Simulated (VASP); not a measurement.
# BaTe (R3m) in VASP: further runs

Runs on BaTe. Level: PBEsol. Tasks: single point.

Program: VASP 6.6.1. These are calculated values, not measurements. Logs are shortened: lines on timing, memory, paths and dates and some standing lists are left out, and cuts for length are marked.

## (1) The cell of the first run

Symmetry: R3m, No. 160, trigonal system. The conventional cell has a = 6.028 Å, b = 6.028 Å, c = 7.383 Å, α = 90.00°, β = 90.00°, γ = 120.00°. Ba (site symmetry 3m) has 8 Te at 3.60 to 3.78 Å and 6 Ba at 4.26 Å within 4.7 Å. Te (site symmetry 3m) has 8 Ba at 3.60 to 3.78 Å and 6 Te at 4.26 Å within 4.7 Å.

## (2) Single point, PBEsol

File INCAR:

```
SYSTEM = BaTe
ALGO = Normal
EDIFF = 1E-7
ENCUT = 520
GGA = PS
ISIF = 2
ISMEAR = 0
LASPH = .True.
LCHARG = .True.
LELF = .True.
LREAL = .False.
LVHAR = .True.
LWAVE = .False.
NBANDS = 15
NELM = 80
PREC = Accurate
SIGMA = 0.05
```

File KPOINTS:

```
k-points
0
Gamma
  6 6 6
  0 0 0
```

File POSCAR:

```
BaTe
1.0
    4.2624660000      0.0000000000      0.0000000000
    0.0000000000      4.2624660000      0.0000000000
    0.0000000000      0.0000000000      4.2624660000
Ba Te
1 1
Direct
    0.0000000000      0.0000000000      0.0000000000
    0.4881481404      0.4881481404      0.4881481404
```

Potentials or basis: VASP PAW PBE potentials, release 64 (Ba_sv, Te).

On the command line:

```
> cat potpaw_PBE.64/Ba_sv/POTCAR potpaw_PBE.64/Te/POTCAR > POTCAR
> mpirun -np 1 vasp_std > vasp.out
```

OUTCAR:

```text
SYSTEM = BaTe
   EDIFF = 1E-7
   ENCUT = 520
   GGA = PS
   ISIF = 2
   ISMEAR = 0
   LASPH = .True.
   LREAL = .False.
   NELM = 80
   PREC = Accurate

 ion  position               nearest neighbor table
   1  0.000  0.000  0.000-   2 3.60   2 3.66   2 3.66   2 3.66   2 3.72   2 3.72   2 3.72   2 3.78

   2  0.488  0.488  0.488-   1 3.60   1 3.66   1 3.66   1 3.66   1 3.72   1 3.72   1 3.72   1 3.78

  LATTYP: Found a simple cubic cell.
 ALAT       =     4.2624660000

  Lattice vectors:

 A1 = (   4.2624660000,   0.0000000000,   0.0000000000)
 A2 = (   0.0000000000,   4.2624660000,   0.0000000000)
 A3 = (   0.0000000000,   0.0000000000,   4.2624660000)

Analysis of symmetry for initial positions (statically):
=====================================================================
 Subroutine PRICEL returns:
 Original cell was already a primitive cell.

 Routine SETGRP: Setting up the symmetry group for a
 simple cubic supercell.

 Subroutine GETGRP returns: Found  6 space group operations
 (whereof  6 operations were pure point group operations)
 out of a pool of 48 trial point group operations.

The static configuration has the point symmetry C_3v.

Analysis of symmetry for dynamics (positions and initial velocities):
=====================================================================
 Subroutine PRICEL returns:
 Original cell was already a primitive cell.

 Routine SETGRP: Setting up the symmetry group for a
 simple cubic supercell.

 Subroutine GETGRP returns: Found  6 space group operations
 (whereof  6 operations were pure point group operations)
 out of a pool of 48 trial point group operations.

The dynamic configuration has the point symmetry C_3v.

 Subroutine INISYM returns: Found  6 space group operations
 (whereof  6 operations are pure point group operations),
 and found     1 'primitive' translations

----------------------------------------------------------------------------------------

                                     Primitive cell

  volume of cell :      77.4431

  direct lattice vectors                    reciprocal lattice vectors
     4.262466000  0.000000000  0.000000000     0.234605977  0.000000000  0.000000000
     0.000000000  4.262466000  0.000000000     0.000000000  0.234605977  0.000000000
     0.000000000  0.000000000  4.262466000     0.000000000  0.000000000  0.234605977

  length of vectors
     4.262466000  4.262466000  4.262466000     0.234605977  0.234605977  0.234605977
[... 90 lines left out ...]
   TEBEG  =    0.0;   TEEND  =   0.0 temperature during run
   PSTRESS=    0.0 pullay stress
   NELECT =      16.0000    total number of electrons
   NUPDOWN=      -1.0000    fix difference up-down
   EMIN   =  10.00;   EMAX   =-10.00  energy-range for DOS
   EFERMI =   0.00;   METHOD = LEGACY
   ISMEAR =     0;   SIGMA  =   0.05  broadening in eV -4-tet -1-fermi 0-gaus
   EFERMI_NEDOS =   21; number of points for ismear=-14 and -15
   IALGO  =     38    algorithm
   IMIX   =      4    mixing-type and parameters
     AMIX     =   0.40;   BMIX     =  1.00
     AMIX_MAG =   1.60;   BMIX_MAG =  1.00
  volume/ion in A,a.u.               =      38.72       261.31
  Fermi-wavevector in a.u.,A,eV,Ry     =   0.967804  1.828884 12.743813  0.936644
  Thomas-Fermi vector in A             =   2.097720
   LORBIT       =      0    0 simple, 1 ext, 2 COOP (PROOUT), +10 PAW based schemes
   GGA     = PS    functional components
   LHFCALC =     F    Hartree Fock is set to
   AEXX    =    0.0000 exact exchange contribution
   IVDW    =     0    specifies the selected vdW correction
   LEPSILON=     F    determine dielectric tensor
   LRPA    =     F    only Hartree local field effects (RPA)
 non-spin polarized calculation
 Gauss-broadening in eV      SIGMA  =   0.05
  energy-cutoff  :      520.00
  volume of cell :       77.44
 maximum number of plane-waves:      2176
   NGX = 15   NGY = 15   NGZ = 15

 number of electron      15.9999999 magnetization

 Free energy of the ion-electron system (eV)
  ---------------------------------------------------
  ext. energy  EPLUGINS =         0.00000000
  ---------------------------------------------------
  free energy    TOTEN  =        -8.90573314 eV

  energy without entropy =       -8.90573314  energy(sigma->0) =       -8.90573314

 E-fermi :   3.8923     XC(G=0):  -8.9332

 val. band max:        3.6730630592   @ k =   0.5000   0.5000   0.0000
 cond. band min:       4.4176704631   @ k =   0.0000   0.0000   0.0000
 fundamental gap:      0.7446074039
 Fermi energy:         3.8923338778

 k-point     1 :       0.0000    0.0000    0.0000
  band No.  band energies     occupation
      1     -24.3939      2.00000
      2      -9.4135      2.00000
      3      -9.4109      2.00000
      4      -9.4109      2.00000
      5      -6.7183      2.00000
      6       3.2819      2.00000
      7       3.2819      2.00000
      8       3.3035      2.00000
      9       4.4177      0.00000
     10       4.4177      0.00000
     11       5.8938      0.00000
     12       8.2181      0.00000
     13       8.2213      0.00000
     14       8.2213      0.00000
[... 401 lines left out ...]
      2      -9.7962      2.00000
      3      -9.6546      2.00000
      4      -9.4296      2.00000
      5      -6.0554      2.00000
      6       1.1681      2.00000
      7       1.5858      2.00000
      8       2.6829      2.00000
      9       5.4811      0.00000
     10       6.6169      0.00000
     11       6.7551      0.00000
     12       8.3381      0.00000
     13       9.0806      0.00000
     14      10.3217      0.00000
     15      10.9365      0.00000

 [... further k-points ...]

------------------------ aborting loop because EDIFF is reached ----------------------------------------

  FORCE on cell =-STRESS in cart. coord.  units (eV):
  Direction    XX          YY          ZZ          XY          YZ          ZX
  --------------------------------------------------------------------------------------
  -------------------------------------------------------------------------------------
  Total       -0.8156414     -0.8156414     -0.8156414      0.0181279      0.0181279      0.0181279
  in kB      -16.8743502    -16.8743502    -16.8743502      0.3750386      0.3750386      0.3750386
  external PRESSURE =     -16.8743502 kB  Pullay stress =       0.0000000 kB

 VOLUME and BASIS-vectors are now :
 -----------------------------------------------------------------------------
  energy-cutoff  :      520.00
  volume of cell :       77.44
      direct lattice vectors                 reciprocal lattice vectors
     4.262466000  0.000000000  0.000000000     0.234605977  0.000000000  0.000000000
     0.000000000  4.262466000  0.000000000     0.000000000  0.234605977  0.000000000
     0.000000000  0.000000000  4.262466000     0.000000000  0.000000000  0.234605977

 POSITION                                       TOTAL-FORCE (eV/Angst)
 -----------------------------------------------------------------------------------
      0.00000      0.00000      0.00000        -0.038688     -0.038688     -0.038688
      2.08071      2.08071      2.08071         0.038688      0.038688      0.038688
 -----------------------------------------------------------------------------------
    total drift:                                0.000002      0.000002      0.000002

  FREE ENERGIE OF THE ION-ELECTRON SYSTEM (eV)
  ---------------------------------------------------
  free  energy   TOTEN  =        -8.9057331379 eV

  energy  without entropy=       -8.9057331379  energy(sigma->0) =       -8.90573314
```

stdout:

```text
POSCAR found type information on POSCAR BaTe
 POSCAR found :  2 types and       2 ions
 scaLAPACK will be used
 -----------------------------------------------------------------------------
|                                                                             |
|                                                                             |
|     You enforced a specific xc type in the INCAR file but a different       |
|     I HOPE YOU KNOW WHAT YOU ARE DOING!                                     |
|                                                                             |
 -----------------------------------------------------------------------------

 LDA part: xc-table for (Slater+PW92), standard interpolation
 POSCAR, INCAR and KPOINTS ok, starting setup
 FFT: planning ... GRIDC
 FFT: planning ... GRID_SOFT
 FFT: planning ... GRID
 WAVECAR not read
 entering main loop
```

It took 31 s on 1 thread of Intel Xeon Platinum 8375C at 2.90GHz (Ice Lake), shared host; peak memory 0.2 GiB.

Results:

```
Free energy            : -8.9057 eV
Pressure               : -1.7 GPa
Largest force          : 0.067 eV/Å
Band gap on the k mesh : 0.74 eV (least direct gap 0.91 eV)
```

Forces on the atoms (eV/Å):
```
Ba  -0.039 -0.039 -0.039
Te   0.039  0.039  0.039
```

Levels at points of the mesh, in eV from the valence-band top:
| k point | band 4 | band 5 | band 6 | band 7 | band 8 | band 9 | band 10 | band 11 | band 12 | band 13 |
| --- | --- | --- | --- | --- | --- | --- | --- | --- | --- | --- |
| (0.00, 0.00, 0.00) | -13.08 | -10.39 | -0.39 | -0.39 | -0.37 | 0.74 | 0.74 | 2.22 | 4.54 | 4.55 |
| (0.50, 0.00, 0.00) | -13.03 | -9.64 | -3.41 | -0.87 | -0.86 | 1.51 | 4.72 | 4.81 | 4.90 | 4.94 |
| (0.50, 0.50, 0.00) | -13.00 | -9.83 | -2.05 | -2.05 | 0.00 | 0.91 | 2.47 | 2.89 | 2.91 | 6.21 |
| (0.50, 0.50, 0.50) | -13.36 | -9.46 | -2.91 | -2.91 | -2.90 | 4.63 | 4.65 | 4.65 | 6.28 | 6.28 |

Caveat: the cell differs from its parent crystal (all Te atoms moved +0.087 Å, as atom 2 towards its neighbour atom 1 (Ba) at 3.691 Å); semilocal functionals underestimate gaps, and a narrow one can read as zero; the PAW data sets were made with another functional, which shifts forces and pressure a little; spin-orbit coupling is left out, which moves the levels of the heavy elements.

(Continued in part 2 of 2.)
